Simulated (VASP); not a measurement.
Set up this calculation in VASP 6.6.1, as the native input.

| Quantity | Value |
| --- | --- |
| Task | relaxation of cell and atoms |
| Functional | PBE |
| Potentials or basis | VASP PAW PBE potentials, release 64 (Te, P) |
| Cutoff | 500 eV |
| k mesh | 10 × 10 × 10 |
| Occupations | gaussian, width 0.1 eV |
| Spin | no spin polarisation |
| Dipole correction | no |
| Further INCAR settings | ALGO = Normal; EDIFF = 1e-07; IBRION = 2; EDIFFG = -0.01; NSW = 100; ISIF = 3 |

The structure of Te2P lies in POSCAR:

```
Te2P
1.0
    0.0000000000      3.4379901432      3.4379901432
    3.4379901432      0.0000000000      3.4379901432
    3.4379901432      3.4379901432      0.0000000000
Te P
2 1
Direct
    0.2500000000      0.2500000000      0.2500000000
    0.7500000000      0.7500000000      0.7500000000
    0.0000000000      0.0000000000      0.0000000000
```

One way to write it, as run:

INCAR

```
PREC     = Accurate       # precision mode
ENCUT    = 500            # plane-wave cutoff, eV
EDIFF    = 1E-7           # SCF threshold, eV
ISMEAR   = 0              # smearing method
SIGMA    = 0.1            # smearing width, eV
LREAL    = F              # projectors in reciprocal space
LASPH    = T              # aspherical terms in the spheres
NELM     = 120            # most SCF steps
ALGO     = Normal         # electronic algorithm
ISIF     = 3              # what is computed and relaxed
LWAVE    = F              # write WAVECAR
LCHARG   = F              # write CHGCAR
GGA      = PE             # functional
IBRION   = 2              # ionic algorithm
NSW      = 100            # ionic steps
EDIFFG   = -0.01          # ionic threshold
GGA_COMPAT= F            
NELMIN   = 4
```

KPOINTS

```
Automatic mesh
0
Gamma
  10 10 10
```

Potentials or basis: VASP PAW PBE potentials, release 64 (Te, P).

Run with:

```sh
$ cat potpaw_PBE.64/Te/POTCAR potpaw_PBE.64/P/POTCAR > POTCAR
$ mpirun -np 1 vasp_std > vasp.out
```

It gave:

```
Relaxed volume                        : 27.46 Å³/atom
Relaxed cell                          : a = 4.884 Å, b = 4.884 Å, c = 4.884 Å, α = 60.00°, β = 60.00°, γ = 60.00°
Space group after relaxing (to 0.1 Å) : Fm-3m (No. 225)
Energy gained by relaxing             : 0.8 meV/atom
Ionic steps                           : 3
Pressure after relaxing               : 0.0 GPa
Band gap on the k mesh                : zero (an odd number of electrons rules out a gap without spin polarisation)
```

Caveat: spin-orbit coupling is left out, which moves the levels of the heavy elements; an odd number of electrons without spin polarisation forces a metal; a magnetic or distorted state may lie lower.

It took 82 s on 1 thread of Intel Xeon 8481C, with other jobs on the host, peak memory 0.24 GiB.
